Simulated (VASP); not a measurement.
Runs of VASP 6.6.1 on Rh. The structure is that of space group Fm-3m (No. 225), or close to it. The cells are those of the table. 

| fixed moment (μB) | cell | pressure (GPa) | moment (μB) |
| --- | --- | --- | --- |
| 0.375 | a = 2.653 Å, angles 60.0°, 1 atom | (a) | 0.38 |
| 0.25 | a = 2.813 Å, angles 60.0°, 1 atom | (b) | 0.25 |
| 0.25 | a = 2.653 Å, angles 60.0°, 1 atom | 19.3 | 0.25 |
| 0.875 | a = 2.813 Å, angles 60.0°, 1 atom | -17.4 | 0.88 |
| 0.5 | a = 2.813 Å, angles 60.0°, 1 atom | -20.1 | 0.50 |

Alike in all rows: task single point; level PBE; potentials or basis VASP PAW PBE potentials, release 64 (Rh_pv); spin collinear, ferromagnetic start; k mesh 22 × 22 × 22; cutoff (eV) 520; smearing gaussian 0.15 eV.

**Question.** Fill in the values left out.

**Answer.** (a) 20.0; (b) -21.2.

Caveats: the total moment is fixed, so each spin has its own Fermi level and the state may be an excited one; the cell stands under tension (at least some runs); the cell stands under pressure (at least some runs).

Cost: 5 timed runs behind this (PBE single point) needed 62 s to 3.4 min of wall time each (median 2.8 min), on one MPI rank of AMD EPYC 9R45 (Zen 5) or virtual AMD Turin. Launch command: `mpirun -np 1 vasp_std > vasp.out`. The hosts were shared with other jobs.
